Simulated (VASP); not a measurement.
# CdCu4I (F-43m) in VASP: relaxation of the atoms with PBE

Aim: the relaxation of the atoms of CdCu4I with PBE.

Everything below comes from runs of VASP 6.6.1. Logs are shortened: lines on timing, memory, paths and dates and some standing lists are left out, and cuts for length are marked.

### Step 1. The cell of the first run

Symmetry: F-43m, No. 216, cubic system. Conventional cell: a = 7.580 Å, b = 7.580 Å, c = 7.580 Å, α = 90.00°, β = 90.00°, γ = 90.00°. Within 3.5 Å of Cu (site symmetry 3m) lie 6 Cu at 2.66 to 2.70 Å and 3 Cd at 3.14 Å and 3 I at 3.14 Å. Within 4.1 Å of Cd (site symmetry -43m) lie 12 Cu at 3.14 Å and 4 I at 3.28 Å. Within 4.1 Å of I (site symmetry -43m) lie 12 Cu at 3.14 Å and 4 Cd at 3.28 Å.

### Step 2. Relaxation of the atoms, PBE

File INCAR:

```
  PREC = Accurate
  ENCUT = 520
  EDIFF = 1E-6
  ISMEAR = -1
  SIGMA = 0.1
  LREAL = False
  LASPH = True
  NELM = 80
  ALGO = Normal
  ISIF = 2
  LWAVE = False
  LCHARG = False
  GGA = PE
  IBRION = 2
  NSW = 80
  EDIFFG = -0.01
```

File KPOINTS:

```
regular mesh
0
Gamma
  8 8 8
```

File POSCAR:

```
CdCu4I
1.0
    0.0000000000      3.7898980000      3.7898980000
    3.7898980000      0.0000000000      3.7898980000
    3.7898980000      3.7898980000      0.0000000000
Cu Cd I
4 1 1
Direct
    0.3742300000      0.3742300000      0.3742300000
    0.8773100000      0.3742300000      0.3742300000
    0.3742300000      0.3742300000      0.8773100000
    0.3742300000      0.8773100000      0.3742300000
    0.0000000000      0.0000000000      0.0000000000
    0.7500000000      0.7500000000      0.7500000000
```

Potentials or basis: VASP PAW PBE potentials, release 64 (Cu, Cd, I).

Command:

```
$ cat potpaw_PBE.64/Cu/POTCAR potpaw_PBE.64/Cd/POTCAR potpaw_PBE.64/I/POTCAR > POTCAR
$ mpirun -np 1 vasp_std > vasp.out
```

OUTCAR:

```text
PREC = Accurate
   ENCUT = 520
   EDIFF = 1E-6
   ISMEAR = -1
   LREAL = False
   LASPH = True
   NELM = 80
   ISIF = 2
   GGA = PE
   IBRION = 2
   NSW = 80
   EDIFFG = -0.01

 ion  position               nearest neighbor table
   1  0.374  0.374  0.374-   2 2.66   3 2.66   4 2.66   2 2.70   4 2.70   3 2.70   5 3.14   5 3.14
                             5 3.14   6 3.14   6 3.14   6 3.14
   2  0.877  0.374  0.374-   1 2.66   3 2.66   4 2.66   4 2.70   3 2.70   1 2.70   5 3.14   5 3.14
                             5 3.14   6 3.14   6 3.14   6 3.14
   3  0.374  0.374  0.877-   1 2.66   2 2.66   4 2.66   4 2.70   2 2.70   1 2.70   5 3.14   5 3.14
                             5 3.14   6 3.14   6 3.14   6 3.14
   4  0.374  0.877  0.374-   1 2.66   2 2.66   3 2.66   2 2.70   3 2.70   1 2.70   5 3.14   5 3.14
                             5 3.14   6 3.14   6 3.14   6 3.14
   5  0.000  0.000  0.000-   2 3.14   3 3.14   4 3.14   1 3.14   1 3.14   1 3.14   2 3.14   2 3.14
                             3 3.14   4 3.14   3 3.14   4 3.14   6 3.28   6 3.28   6 3.28   6 3.28
   6  0.750  0.750  0.750-   3 3.14   4 3.14   2 3.14   3 3.14   2 3.14   4 3.14   1 3.14   1 3.14
                             1 3.14   2 3.14   3 3.14   4 3.14   5 3.28   5 3.28   5 3.28   5 3.28

  LATTYP: Found a face centered cubic cell.
 ALAT       =     7.5797960000

  Lattice vectors:

 A1 = (   0.0000000000,   3.7898980000,   3.7898980000)
 A2 = (   3.7898980000,   0.0000000000,   3.7898980000)
 A3 = (   3.7898980000,   3.7898980000,   0.0000000000)

Analysis of symmetry for initial positions (statically):
=====================================================================
 Subroutine PRICEL returns:
 Original cell was already a primitive cell.

 Routine SETGRP: Setting up the symmetry group for a
 face centered cubic supercell.

 Subroutine GETGRP returns: Found 24 space group operations
 (whereof 24 operations were pure point group operations)
 out of a pool of 48 trial point group operations.

The static configuration has the point symmetry T_d .

Analysis of symmetry for dynamics (positions and initial velocities):
=====================================================================
 Subroutine PRICEL returns:
 Original cell was already a primitive cell.

 Routine SETGRP: Setting up the symmetry group for a
 face centered cubic supercell.

 Subroutine GETGRP returns: Found 24 space group operations
 (whereof 24 operations were pure point group operations)
 out of a pool of 48 trial point group operations.

The dynamic configuration has the point symmetry T_d .

 Subroutine INISYM returns: Found 24 space group operations
 (whereof 24 operations are pure point group operations),
 and found     1 'primitive' translations

----------------------------------------------------------------------------------------

                                     Primitive cell

  volume of cell :     108.8711

  direct lattice vectors                    reciprocal lattice vectors
     0.000000000  3.789898000  3.789898000    -0.131929672  0.131929672  0.131929672
     3.789898000  0.000000000  3.789898000     0.131929672 -0.131929672  0.131929672
     3.789898000  3.789898000  0.000000000     0.131929672  0.131929672 -0.131929672

  length of vectors
     5.359725152  5.359725152  5.359725152     0.228508895  0.228508895  0.228508895

  position of ions in fractional coordinates (direct lattice)
     0.374230000  0.374230000  0.374230000
     0.877310000  0.374230000  0.374230000
     0.374230000  0.374230000  0.877310000
     0.374230000  0.877310000  0.374230000
     0.000000000  0.000000000  0.000000000
     0.750000000  0.750000000  0.750000000

  ion indices of the primitive-cell ions
   primitive index   ion index
                 1           1
                 2           2
                 3           3
                 4           4
                 5           5
                 6           6

----------------------------------------------------------------------------------------

 KPOINTS: regular mesh

Automatic generation of k-mesh.
 Grid dimensions read from file:
 generate k-points for:    8    8    8

 Generating k-lattice:

  Cartesian coordinates                     Fractional coordinates (reciprocal lattice)
    -0.016491209  0.016491209  0.016491209     0.125000000  0.000000000  0.000000000
     0.016491209 -0.016491209  0.016491209     0.000000000  0.125000000  0.000000000
     0.016491209  0.016491209 -0.016491209     0.000000000  0.000000000  0.125000000

  Length of vectors
     0.028563612  0.028563612  0.028563612

  Shift w.r.t. Gamma in fractional coordinates (k-lattice)
     0.000000000  0.000000000  0.000000000

 Subroutine IBZKPT returns following result:
 ===========================================

 Found     29 irreducible k-points:

 Following reciprocal coordinates:
            Coordinates               Weight
  0.000000  0.000000  0.000000      1.000000
  0.125000  0.000000  0.000000      8.000000
  0.250000  0.000000  0.000000      8.000000
  0.375000  0.000000  0.000000      8.000000
  0.500000  0.000000  0.000000      4.000000
  0.125000  0.125000  0.000000      6.000000
[... 16 lines left out ...]
  0.500000  0.250000  0.125000     48.000000
 -0.375000  0.250000  0.125000     24.000000
 [... further k-points ...]
   k-points           NKPTS =     29   k-points in BZ     NKDIM =     29   number of bands    NBANDS=     37
   number of dos      NEDOS =    301   number of ions     NIONS =      6
   total plane-waves  NPLWV =  64000
   dimension x,y,z NGX =    40 NGY =   40 NGZ =   40
   dimension x,y,z NGXF=    80 NGYF=   80 NGZF=   80
   ions per type =               4   1   1
   NGX,Y,Z   is equivalent  to a cutoff of  12.41, 12.41, 12.41 a.u.
   NGXF,Y,Z  is equivalent  to a cutoff of  24.81, 24.81, 24.81 a.u.
 SYSTEM =  unknown system
   PREC   = accura    normal or accurate (medium, high low for compatibility)
   ISTART =      0    job   : 0-new  1-cont  2-samecut
   ICHARG =      2    charge: 1-file 2-atom 10-const
   ISPIN  =      1    spin polarized calculation?
   LNONCOLLINEAR =      F non collinear calculations
   LSORBIT =      F    spin-orbit coupling
   LASPH  =      T    aspherical Exc in radial PAW
   ENCUT  =  520.0 eV  38.22 Ry    6.18 a.u.   9.97  9.97  9.97*2*pi/ulx,y,z
   NELM   =     80;   NELMIN=  2; NELMDL= -5     # of ELM steps
   EDIFF  = 0.1E-05   stopping-criterion for ELM
   LREAL  =      F    real-space projection
   EDIFFG = -.1E-01   stopping-criterion for IOM
   NSW    =     80    number of steps for IOM
   IBRION =      2    ionic relax: 0-MD 1-quasi-New 2-CG
   NFREE  =      1    steps in history (QN), initial steepest desc. (CG)
   ISIF   =      2    stress and relaxation
   ISYM   =      2    0-nonsym 1-usesym 2-fastsym
   POTIM  = 0.5000    time-step for ionic-motion
   TEBEG  =    0.0;   TEEND  =   0.0 temperature during run
   PSTRESS=    0.0 pullay stress
   NELECT =      63.0000    total number of electrons
   NUPDOWN=      -1.0000    fix difference up-down
   EMIN   =  10.00;   EMAX   =-10.00  energy-range for DOS
   EFERMI =   0.00;   METHOD = LEGACY
   ISMEAR =    -1;   SIGMA  =   0.10  broadening in eV -4-tet -1-fermi 0-gaus
   EFERMI_NEDOS =   21; number of points for ismear=-14 and -15
   IALGO  =     38    algorithm
   IMIX   =      4    mixing-type and parameters
     AMIX     =   0.40;   BMIX     =  1.00
     AMIX_MAG =   1.60;   BMIX_MAG =  1.00
  volume/ion in A,a.u.               =      18.15       122.45
  Fermi-wavevector in a.u.,A,eV,Ry     =   1.364219  2.578000 25.321722  1.861094
  Thomas-Fermi vector in A             =   2.490554
   LORBIT       =      0    0 simple, 1 ext, 2 COOP (PROOUT), +10 PAW based schemes
   GGA     = PE    functional components
   LHFCALC =     F    Hartree Fock is set to
   AEXX    =    0.0000 exact exchange contribution
   IVDW    =     0    specifies the selected vdW correction
   LEPSILON=     F    determine dielectric tensor
   LRPA    =     F    only Hartree local field effects (RPA)
 conjugate gradient relaxation of ions
 non-spin polarized calculation
  energy-cutoff  :      520.00
  volume of cell :      108.87
 maximum number of plane-waves:      2954
   NGX = 19   NGY = 19   NGZ = 19

--------------------------------------- Ionic step        1  -------------------------------------------

 number of electron      63.0000041 magnetization

 Free energy of the ion-electron system (eV)
  ---------------------------------------------------
  ext. energy  EPLUGINS =         0.00000000
  ---------------------------------------------------
  free energy    TOTEN  =       -15.25125205 eV

  energy without entropy =      -15.18371633  energy(sigma->0) =      -15.21748419

------------------------ aborting loop because EDIFF is reached ----------------------------------------

  FORCE on cell =-STRESS in cart. coord.  units (eV):
  Direction    XX          YY          ZZ          XY          YZ          ZX
  --------------------------------------------------------------------------------------
  -------------------------------------------------------------------------------------
  Total       -3.1055916     -3.1055916     -3.1055916     -0.0000000     -0.0000000      0.0000000
  in kB      -45.7027528    -45.7027528    -45.7027528     -0.0000000     -0.0000000      0.0000000
  external PRESSURE =     -45.7027528 kB  Pullay stress =       0.0000000 kB
[... 65 lines left out ...]
  energy  without entropy=      -15.1837908644  energy(sigma->0) =      -15.21757045

--------------------------------------- Ionic step        3  -------------------------------------------

 number of electron      63.0000035 magnetization

 Free energy of the ion-electron system (eV)
  ---------------------------------------------------
  ext. energy  EPLUGINS =         0.00000000
  ---------------------------------------------------
  free energy    TOTEN  =       -15.25142712 eV

  energy without entropy =      -15.18383672  energy(sigma->0) =      -15.21763192

 E-fermi :   5.7244     XC(G=0): -11.0449

 val. band max:        5.7235573853   @ k =  -0.2500   0.1250   0.0000
 cond. band min:       5.7581055767   @ k =   0.3750   0.3750   0.0000
 fundamental gap:      0.0345481914
 Fermi energy:         5.7243566952

 k-point     1 :       0.0000    0.0000    0.0000
  band No.  band energies     occupation
      1      -8.5563      2.00000
      2      -2.9074      2.00000
      3      -2.9074      2.00000
      4      -2.9074      2.00000
      5      -2.8130      2.00000
      6      -2.8130      2.00000
[... 949 lines left out ...]
     36       9.6047      0.00000
     37      10.6167      0.00000

 [... further k-points ...]

------------------------ aborting loop because EDIFF is reached ----------------------------------------

  FORCE on cell =-STRESS in cart. coord.  units (eV):
  Direction    XX          YY          ZZ          XY          YZ          ZX
  --------------------------------------------------------------------------------------
  -------------------------------------------------------------------------------------
  Total       -3.1684316     -3.1684316     -3.1684316      0.0000000      0.0000000      0.0000000
  in kB      -46.6275238    -46.6275238    -46.6275238      0.0000000      0.0000000      0.0000000
  external PRESSURE =     -46.6275238 kB  Pullay stress =       0.0000000 kB
[... 21 lines left out ...]
  FREE ENERGIE OF THE ION-ELECTRON SYSTEM (eV)
  ---------------------------------------------------
  free  energy   TOTEN  =       -15.2514271200 eV

  energy  without entropy=      -15.1838367192  energy(sigma->0) =      -15.21763192

 reached required accuracy - stopping structural energy minimisation
```

Wall time 4.1 min (1 thread of Oxide Virtual Turin-like, shared host); peak memory 0.28 GiB.

Results:

* Free energy: -15.2514 eV
* Energy gained by relaxing: 0.0 meV/atom
* Ionic steps: 3
* Pressure after relaxing: -4.7 GPa
* Band gap on the k mesh: zero (an odd number of electrons rules out a gap without spin polarisation)

Forces in eV/Å, atoms in the order of the input:
```
Cu  -0.001 -0.001 -0.001
Cu  -0.001  0.001  0.001
Cu   0.001  0.001 -0.001
Cu   0.001 -0.001  0.001
Cd   0.000  0.000  0.000
I    0.000  0.000  0.000
```

The path:
| step | energy change (eV) | largest force (eV/Å) | pressure (GPa) |
| --- | --- | --- | --- |
| 1 | 0.0000 | 0.0247 | -4.57 |
| 2 | -0.0001 | 0.0158 | -4.66 |
| 3 | -0.0002 | 0.0023 | -4.66 |

Final structure:
```xyz
6
Lattice="0.0000 3.7899 3.7899 3.7899 0.0000 3.7899 3.7899 3.7899 0.0000" Properties=species:S:1:pos:R:3 pbc="T T T"
Cu    2.8347    2.8347    2.8347
Cu    2.8347    4.7451    4.7451
Cu    4.7451    4.7451    2.8347
Cu    4.7451    2.8347    4.7451
Cd    0.0000    0.0000    0.0000
I     5.6848    5.6848    5.6848
```

Caveat: spin-orbit coupling is left out, which moves the levels of the heavy elements.

The gap in the log of VASP goes by the Fermi energy; the results here count the filled bands.